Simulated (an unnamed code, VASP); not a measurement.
## Two plane-wave programs on PbI2

```
Pb I
1.0
     4.55261    0.00000    0.00000
    -2.27631    3.94268    0.00000
     0.00000    0.00000    6.97948
Pb I
1 2
Direct
  0.00000 0.00000 0.00000
  0.33333 0.66667 0.27108
  0.66667 0.33333 0.72892
```

Alike in both runs: functional PBE; dispersion D3(BJ); k mesh 9 × 9 × 4; occupations gaussian, width 0.02 eV; no spin polarisation.

The unnamed code relaxed the structure, and its values are those at the end. VASP's run is a single point on that final structure, the one shown.

```csv
,VASP,unnamed code
version,VASP 6.6.1,unnamed code
potentials or method,"VASP PAW PBE potentials, release 64 (Pb_d, I)","scalar-relativistic, plane waves, PAW"
plane-wave cutoff (eV),500,420
valence electrons in the cell,28,48
```

|  | VASP | unnamed code | unnamed code less VASP |
| --- | --- | --- | --- |
| gap on the k mesh at the Fermi level (eV) | 2.18 | 2.18 | +0.001 |
| least direct gap on the mesh (eV) | 2.18 | 2.18 | +0.001 |
| pressure (GPa) | 0.0 | 0.0 | +0.01 |

VASP's potentials hold 28 valence electrons a cell and the unnamed code's 48, so a difference there can come from the potentials and not from the codes.

Spin-orbit coupling is off throughout.

Time and hardware:

- unnamed code: 24 s of wall time on 2 threads of an Arm Neoverse V2, started by `dft run input.yaml --threads 2 --pin off --max-ram 5632MiB --backend cpu --events-out ev --progress --plain --runs-dir out`.

Each run was timed once on a shared host, so it is rough. The unnamed code's time covers its whole relaxation, of 6 steps. The unnamed code was a development build.
